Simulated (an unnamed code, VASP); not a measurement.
# ScAl4: VASP beside the unnamed code

```xyz
10
Lattice="3.0155 0.0000 0.0000 -1.5078 2.6115 0.0000 0.0000 0.0000 23.1299" Properties=species:S:1:pos:R:3 pbc="T T T"
Sc    0.0000    1.7410   17.3475
Sc    1.5078    0.8705    5.7825
Al    0.0000    1.7410   21.9907
Al    0.0000    1.7410    3.3771
Al    0.0000    1.7410    8.1878
Al    0.0000    1.7410   12.7042
Al    1.5078    0.8705    1.1392
Al    1.5078    0.8705   10.4257
Al    1.5078    0.8705   14.9421
Al    1.5078    0.8705   19.7528
```

Alike in both runs: task single point; functional PBE; k mesh 6 × 6 × 1; occupations gaussian, width 0.1 eV; collinear spin.

|  | VASP | unnamed code |
| --- | --- | --- |
| version | VASP 6.6.1 | unnamed code |
| potentials or method | VASP PAW PBE potentials, release 64 (Sc_sv, Al) | scalar-relativistic, plane waves, PAW |
| plane-wave cutoff (eV) | 520 | 420 |
| valence electrons in the cell | 46 | 46 |

```csv
,VASP,unnamed code,unnamed code less VASP
gap on the k mesh at the Fermi level (eV),none,none,-
pressure (GPa),0.1,0.1,-0.01
net moment per atom (μB),0.00,0.00,0.000
```

A gap of «none» marks a metal or a gap that the smearing closes. The unnamed code's warnings: seeded moment not kept.

The k mesh is coarse, so the values compare programs but aren't converged.

Cost of the runs:

- unnamed code: 11 s of wall time on 1 thread of an Arm Neoverse V2, started by `dft run input.yaml --threads 1 --pin off --max-ram 2560MiB --backend cpu --events-out ev --progress --plain --runs-dir out`.

Each time is that of a single run on a host shared with other jobs, which can slow it. A time includes anything else that the run computed. The unnamed code was a development build. These times show the scale of the cost.
